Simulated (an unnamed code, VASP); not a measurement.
## One calculation of MgSe, two programs

```
Mg Se
1.0
     0.00000    2.69586    2.69586
     2.69586    0.00000    2.69586
     2.69586    2.69586    0.00000
Mg Se
1 1
Cartesian
  0.0000 0.0000 0.0000
  2.6959 2.6959 2.6959
```

Alike in both runs: task single point; functional LDA; k mesh 10 × 10 × 10; occupations gaussian, width 0.02 eV; no spin polarisation.

|  | VASP | unnamed code |
| --- | --- | --- |
| version | VASP 6.6.1 | unnamed code |
| potentials or method | VASP PAW LDA potentials, release 64 (Mg, Se), cutoff 600 eV | scalar-relativistic, plane waves, PAW |
| valence electrons in the cell | 8 | 26 |

The unnamed code gave:

```
gap on the k mesh at the Fermi level (eV) : 1.72
least direct gap on the mesh (eV)         : 2.60
pressure (GPa)                            : 0.0
```

What did VASP give for the same quantities?

gap on the k mesh at the Fermi level (eV): 1.70; least direct gap on the mesh (eV): 2.62; pressure (GPa): -0.3.

LDA's correlation is that of Perdew and Zunger in VASP and of Perdew and Wang (1992) in the unnamed code. VASP's potentials hold 8 valence electrons a cell and the unnamed code's 26, so a difference there can come from the potentials and not from the codes.

Run times:

|  | VASP | unnamed code |
| --- | --- | --- |
| wall time | not given | 0.76 s |
| run on | 1 core | 4 threads |
| processor | Intel Xeon Platinum 8375C (Ice Lake) | Intel Xeon Platinum 8488C (Sapphire Rapids) |
| launch command | `mpirun -np 1 vasp_std > vasp.out` | `dft run input.yaml --threads 4 --pin off --max-ram 10240MiB --backend cpu --events-out ev --progress --plain --runs-dir out` |

Each run was timed once on a host shared with other jobs, which can slow it. A run may also have computed things that aren't shown. The unnamed code was a development build.
